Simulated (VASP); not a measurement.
Input of a VASP 6.6.1 run:

File INCAR:

```
SYSTEM = SiTe2S6
ALGO = Normal
EDIFF = 1E-7
EDIFFG = -0.04
ENCUT = 500
GGA = PE
GGA_COMPAT = .FALSE.
IBRION = 2
ISIF = 3
ISMEAR = 0
LASPH = .TRUE.
LCHARG = .FALSE.
LREAL = .FALSE.
LWAVE = .FALSE.
NELM = 120
NELMIN = 4
NSW = 90
PREC = Accurate
SIGMA = 0.1
```

The input KPOINTS:

```
k-points
0
G
  4 4 4
  0 0 0
```

Contents of POSCAR:

```
SiTe2S6
1.0
    0.0000000000      4.6345096000      4.6345096000
    4.6345096000      0.0000000000      4.6345096000
    4.6345096000      4.6345096000      0.0000000000
Si Te S
1 2 6
Direct
    0.0000000000      0.0000000000      0.0000000000
    0.2500000000      0.2500000000      0.2500000000
    0.7500000000      0.7500000000      0.7500000000
    0.7650000000      0.2350000000      0.2350000000
    0.2350000000      0.7650000000      0.2350000000
    0.2350000000      0.7650000000      0.7650000000
    0.7650000000      0.2350000000      0.7650000000
    0.2350000000      0.2350000000      0.7650000000
    0.7650000000      0.7650000000      0.2350000000
```

Potentials or basis: VASP PAW PBE potentials, release 64 (Si, Te, S).

Launch:

```bash
$ cat potpaw_PBE.64/Si/POTCAR potpaw_PBE.64/Te/POTCAR potpaw_PBE.64/S/POTCAR > POTCAR
$ mpirun -np 1 vasp_std > vasp.out
```

(1) What does it give for the space group after relaxing (to 0.1 Å)?

(2) Predict the relaxed cell.

(3) What does it give for the relaxed volume?

Answers

(1) Fm-3m (No. 225).

(2) a = 6.261 Å, b = 6.261 Å, c = 6.261 Å, α = 60.00°, β = 60.00°, γ = 60.00°.

(3) 19.29 Å³/atom.

The PBE cell relaxation behind this (9 atoms in its input) needed 2.7 min (wall time) on one MPI rank of Intel Xeon 6975P-C (Granite Rapids). The host was shared, so the time is rough.
